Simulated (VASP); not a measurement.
Here is a VASP 6.6.1 calculation.

Contents of INCAR:

```
ALGO = Normal ; EDIFF = 1E-8
ENCUT = 520 ; GGA = PS
ISIF = 2 ; ISMEAR = -1
LASPH = T ; LCHARG = F
LEFG = T ; LREAL = F
LWAVE = F ; NBANDS = 10
NELM = 80 ; PREC = Accurate
SIGMA = 0.08
```

KPOINTS

```
k-points
0
Gamma
  18 18 18
```

The input POSCAR:

```
I
1.0
   -1.6174560000      1.6174560000      4.2648080000
    1.6174560000     -1.6174560000      4.2648080000
    1.6174560000      1.6174560000     -4.2648080000
I
1
Direct
    0.0000000000      0.0000000000      0.0000000000
```

Potentials or basis: VASP PAW PBE potentials, release 64 (I).

The run is started by

```console
$ cat potpaw_PBE.64/I/POTCAR > POTCAR
$ mpirun -np 1 vasp_std > vasp.out
```

Task: What does it give for the pressure?

Result: -1.4 GPa.

Task: What does it give for the band gap on the k mesh?

Result: Zero (an odd number of electrons rules out a gap without spin polarisation).

Electric field gradients, principal values (V/Å²):
| atom | least | middle | greatest (by size) |
| --- | --- | --- | --- |
| 1 I | 396.090 | 396.090 | -792.180 |

Caveat: without QUAD_EFG the Cq values of the log hold for a quadrupole moment of 1 mb, not for the nuclei; the PAW data sets were made with another functional, which shifts forces and pressure a little; spin-orbit coupling is left out, which moves the levels of the heavy elements; an odd number of electrons without spin polarisation forces a metal; a magnetic or distorted state may lie lower.

The VASP run behind this took 86 s of wall time on one MPI rank of Intel Xeon 6975P-C (Granite Rapids). The host was shared, so the time is rough.
